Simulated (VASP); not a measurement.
# Nd2Y2Cl (Amm2) in VASP: single point with PBE

Aim: the single point of Nd2Y2Cl with PBE.

All numbers are computed with VASP 6.6.1; they aren't measurements. Logs are shortened: lines on timing, memory, paths and dates and some standing lists are left out, and cuts for length are marked.

### 1 The cell of the first run

Symmetry: Amm2, No. 38, orthorhombic system. Conventional cell: a = 7.112 Å, b = 9.157 Å, c = 6.810 Å, α = 90.00°, β = 90.00°, γ = 90.00°. Within 3.8 Å of Nd (site symmetry m) lie 1 Cl at 2.91 Å and 4 Y at 3.46 to 3.47 Å and 2 Nd at 3.54 to 3.57 Å. Within 3.6 Å of Y (site symmetry m) lie 2 Cl at 2.77 to 3.08 Å and 4 Nd at 3.46 to 3.47 Å and 3 Y at 3.55 to 3.56 Å. Within 3.6 Å of Cl (site symmetry mm2) lie 4 Y at 2.77 to 3.08 Å and 2 Nd at 2.91 Å.

The cell was generated, and may not be a known phase.

### 2 Single point, PBE

Input file INCAR:

```
SYSTEM = Nd2Y2Cl
PREC = Accurate
ENCUT = 500
EDIFF = 1E-6
ISMEAR = 0
SIGMA = 0.2
LREAL = .False.
LASPH = .True.
NELM = 200
ALGO = Normal
ISIF = 2
LWAVE = .False.
LCHARG = .False.
GGA = PE
NBANDS = 34
GGA_COMPAT = .False.
LMAXMIX = 6
```

Input file KPOINTS:

```
Automatic mesh
0
Gamma
  3 4 4
  0 0 0
```

Input file POSCAR:

```
Nd2Y2Cl
1.0
    7.1118899037      0.0000000000      0.0000000000
    0.0000000000      4.5786246799      3.4048785599
    0.0000000000     -4.5786246799      3.4048785599
Nd Y Cl
2 2 1
Direct
    0.7510169932      0.0664025259      0.0664025259
    0.2489830068      0.0664025259      0.0664025259
    0.0000000000      0.5225582080     -0.0886081771
    0.0000000000     -0.0886081771      0.5225582080
    0.0000000000      0.4055171573      0.4055171573
```

Potentials or basis: VASP PAW PBE potentials, release 64 (Nd_3, Y_sv, Cl), 4f in core.

The run is started by

```
> cat potpaw_PBE.64/Nd_3/POTCAR potpaw_PBE.64/Y_sv/POTCAR potpaw_PBE.64/Cl/POTCAR > POTCAR
> mpirun -np 1 vasp_std > vasp.out
```

OUTCAR:

```text
SYSTEM = Nd2Y2Cl
   PREC = Accurate
   ENCUT = 500
   EDIFF = 1E-6
   ISMEAR = 0
   LREAL = .False.
   LASPH = .True.
   NELM = 200
   ISIF = 2
   GGA = PE

 ion  position               nearest neighbor table
   1  0.751  0.066  0.066-   5 2.91   4 3.46   3 3.46   4 3.47   3 3.47   2 3.54   2 3.57
   2  0.249  0.066  0.066-   5 2.91   4 3.46   3 3.46   4 3.47   3 3.47   1 3.54   1 3.57
   3  0.000  0.523  0.911-   5 2.77   5 3.08   1 3.46   2 3.46   1 3.47   2 3.47   4 3.55   4 3.55
                             4 3.56
   4  0.000  0.911  0.523-   5 2.77   5 3.08   1 3.46   2 3.46   1 3.47   2 3.47   3 3.55   3 3.55
                             3 3.56
   5  0.000  0.406  0.406-   4 2.77   3 2.77   1 2.91   2 2.91   3 3.08   4 3.08

  LATTYP: Found a base centered orthorhombic cell.
 ALAT       =     6.8097571198
 B/A-ratio  =     1.3447248116
 C/A-ratio  =     1.0443676299

  Lattice vectors:

 A1 = (   0.0000000000,   4.5786246799,   3.4048785599)
 A2 = (   0.0000000000,  -4.5786246799,   3.4048785599)
 A3 = (   7.1118899037,   0.0000000000,   0.0000000000)

Analysis of symmetry for initial positions (statically):
=====================================================================
 Subroutine PRICEL returns:
 Original cell was already a primitive cell.

 Routine SETGRP: Setting up the symmetry group for a
 base centered orthorhombic supercell.

 Subroutine GETGRP returns: Found  4 space group operations
 (whereof  4 operations were pure point group operations)
 out of a pool of  8 trial point group operations.

The static configuration has the point symmetry C_2v.

Analysis of symmetry for dynamics (positions and initial velocities):
=====================================================================
 Subroutine PRICEL returns:
 Original cell was already a primitive cell.

 Routine SETGRP: Setting up the symmetry group for a
 base centered orthorhombic supercell.

 Subroutine GETGRP returns: Found  4 space group operations
 (whereof  4 operations were pure point group operations)
 out of a pool of  8 trial point group operations.

The dynamic configuration has the point symmetry C_2v.

 Subroutine INISYM returns: Found  4 space group operations
 (whereof  4 operations are pure point group operations),
 and found     1 'primitive' translations

----------------------------------------------------------------------------------------

                                     Primitive cell

  volume of cell :     221.7439

[... 86 lines left out ...]
   NSW    =      0    number of steps for IOM
   IBRION =     -1    ionic relax: 0-MD 1-quasi-New 2-CG
   NFREE  =      0    steps in history (QN), initial steepest desc. (CG)
   ISIF   =      2    stress and relaxation
   ISYM   =      2    0-nonsym 1-usesym 2-fastsym
   POTIM  = 0.5000    time-step for ionic-motion
   TEBEG  =    0.0;   TEEND  =   0.0 temperature during run
   PSTRESS=    0.0 pullay stress
   NELECT =      51.0000    total number of electrons
   NUPDOWN=      -1.0000    fix difference up-down
   EMIN   =  10.00;   EMAX   =-10.00  energy-range for DOS
   EFERMI =   0.00;   METHOD = LEGACY
   ISMEAR =     0;   SIGMA  =   0.20  broadening in eV -4-tet -1-fermi 0-gaus
   EFERMI_NEDOS =   21; number of points for ismear=-14 and -15
   IALGO  =     38    algorithm
   IMIX   =      4    mixing-type and parameters
     AMIX     =   0.40;   BMIX     =  1.00
     AMIX_MAG =   1.60;   BMIX_MAG =  1.00
  volume/ion in A,a.u.               =      44.35       299.28
  Fermi-wavevector in a.u.,A,eV,Ry     =   1.003031  1.895454 13.688428  1.006071
  Thomas-Fermi vector in A             =   2.135556
   LORBIT       =      0    0 simple, 1 ext, 2 COOP (PROOUT), +10 PAW based schemes
   GGA     = PE    functional components
   LHFCALC =     F    Hartree Fock is set to
   AEXX    =    0.0000 exact exchange contribution
   IVDW    =     0    specifies the selected vdW correction
   LEPSILON=     F    determine dielectric tensor
   LRPA    =     F    only Hartree local field effects (RPA)
 non-spin polarized calculation
 Gauss-broadening in eV      SIGMA  =   0.20
  energy-cutoff  :      500.00
  volume of cell :      221.74
 maximum number of plane-waves:      5651
 NGX is ok and might be reduce to    54
   NGX = 25   NGY = 21   NGZ = 21

 number of electron      50.9999997 magnetization

 Free energy of the ion-electron system (eV)
  ---------------------------------------------------
  ext. energy  EPLUGINS =         0.00000000
  ---------------------------------------------------
  free energy    TOTEN  =       -23.02676674 eV

  energy without entropy =      -22.84338509  energy(sigma->0) =      -22.93507592

 E-fermi :   1.7014     XC(G=0):  -7.7992

 val. band max:        1.6712547386   @ k =   0.0000   0.0000   0.0000
 cond. band min:       1.7050730996   @ k =   0.0000   0.5000   0.0000
 fundamental gap:      0.0338183610
 Fermi energy:         1.7014472388

 k-point     1 :       0.0000    0.0000    0.0000
  band No.  band energies     occupation
      1     -41.2985      2.00000
      2     -41.2614      2.00000
      3     -36.6767      2.00000
      4     -36.6183      2.00000
      5     -21.4737      2.00000
      6     -21.4627      2.00000
[... 507 lines left out ...]
     33       3.3425      0.00000
     34       3.5761      0.00000

------------------------ aborting loop because EDIFF is reached ----------------------------------------

  FORCE on cell =-STRESS in cart. coord.  units (eV):
  Direction    XX          YY          ZZ          XY          YZ          ZX
  --------------------------------------------------------------------------------------
  -------------------------------------------------------------------------------------
  Total        0.1104673      0.0223323     -0.1009103      0.0000000      0.0000000      0.0000000
  in kB        0.7981650      0.1613588     -0.7291123      0.0000000      0.0000000      0.0000000
  external PRESSURE =       0.0768038 kB  Pullay stress =       0.0000000 kB

 VOLUME and BASIS-vectors are now :
 -----------------------------------------------------------------------------
  energy-cutoff  :      500.00
  volume of cell :      221.74
      direct lattice vectors                 reciprocal lattice vectors
     7.111889904  0.000000000  0.000000000     0.140609601  0.000000000  0.000000000
     0.000000000  4.578624680  3.404878560     0.000000000  0.109203098  0.146848115
     0.000000000 -4.578624680  3.404878560     0.000000000 -0.109203098  0.146848115

 POSITION                                       TOTAL-FORCE (eV/Angst)
 -----------------------------------------------------------------------------------
      5.34115      0.00000      0.45219        -0.047016      0.000000      0.010996
      1.77074      0.00000      0.45219         0.047016      0.000000      0.010996
      0.00000     -1.78032      4.88243         0.000000     -0.036201      0.002672
      0.00000      1.78032      4.88243         0.000000      0.036201      0.002672
      0.00000      0.00000      2.76147         0.000000      0.000000     -0.027336
 -----------------------------------------------------------------------------------
    total drift:                                0.000000      0.000000      0.000068

  FREE ENERGIE OF THE ION-ELECTRON SYSTEM (eV)
  ---------------------------------------------------
  free  energy   TOTEN  =       -23.0267667399 eV

  energy  without entropy=      -22.8433850917  energy(sigma->0) =      -22.93507592
```

OSZICAR:

```text
N       E                     dE             d eps       ncg     rms          rms(c)
DAV:   1     0.394595537443E+03    0.39460E+03   -0.22925E+04   952   0.129E+03
DAV:   2     0.132648357519E+02   -0.38133E+03   -0.37071E+03  1100   0.342E+02
DAV:   3    -0.214874305986E+02   -0.34752E+02   -0.33881E+02  1464   0.728E+01
DAV:   4    -0.252757818675E+02   -0.37884E+01   -0.37534E+01  1584   0.224E+01
DAV:   5    -0.254162803253E+02   -0.14050E+00   -0.14034E+00  1432   0.398E+00    0.323E+01
DAV:   6    -0.231397847156E+02    0.22765E+01   -0.72502E+00  1248   0.920E+00    0.203E+01
DAV:   7    -0.230818019215E+02    0.57983E-01   -0.25773E+00  1344   0.561E+00    0.379E+00
DAV:   8    -0.230269041056E+02    0.54898E-01   -0.55643E-01  1304   0.234E+00    0.333E+00
DAV:   9    -0.230273861345E+02   -0.48203E-03   -0.89650E-02  1384   0.128E+00    0.538E-01
DAV:  10    -0.230266984095E+02    0.68772E-03   -0.14417E-02  1232   0.514E-01    0.290E-01
DAV:  11    -0.230266750697E+02    0.23340E-04   -0.18818E-03  1344   0.217E-01    0.888E-02
DAV:  12    -0.230267396519E+02   -0.64582E-04   -0.35142E-04  1456   0.673E-02    0.411E-02
DAV:  13    -0.230267511124E+02   -0.11461E-04   -0.55045E-05  1312   0.301E-02    0.163E-02
DAV:  14    -0.230267671491E+02   -0.16037E-04   -0.22052E-05  1048   0.172E-02    0.109E-02
DAV:  15    -0.230267667399E+02    0.40917E-06   -0.53424E-06  1088   0.853E-03
   1 F= -.23026767E+02 E0= -.22935076E+02  d E =-.183382E+00
```

stdout:

```text
POSCAR found type information on POSCAR NdY Cl
 POSCAR found :  3 types and       5 ions
 scaLAPACK will be used
 LDA part: xc-table for (Slater+PW92), standard interpolation
 POSCAR, INCAR and KPOINTS ok, starting setup
 FFT: planning ... GRIDC
 FFT: planning ... GRID_SOFT
 FFT: planning ... GRID
 WAVECAR not read
 entering main loop
```

Run time: 2.6 min. Hardware: 1 thread of Intel Xeon 6975P-C (Granite Rapids), shared host; peak memory 0.35 GiB.

What came out:

```yaml
Free_energy: -23.0268 eV
Pressure: 0.0 GPa
Largest_force: 0.048 eV/Å
Band_gap_on_the_k_mesh: zero (an odd number of electrons rules out a gap without spin polarisation)
```

Forces in eV/Å, atoms in the order of the input:
```
Nd  -0.047  0.000  0.011
Nd   0.047  0.000  0.011
Y    0.000 -0.036  0.003
Y    0.000  0.036  0.003
Cl   0.000  0.000 -0.027
```

Caveat: spin-orbit coupling is left out, which moves the levels of the heavy elements; the 4f electrons are frozen in the core, so they carry no moment and show no levels; the run has no spin polarisation. Spin polarisation is off, so any magnetic state and its effect on volume and gap are missing.

The gap in the log of VASP goes by the Fermi energy; the results here count the filled bands.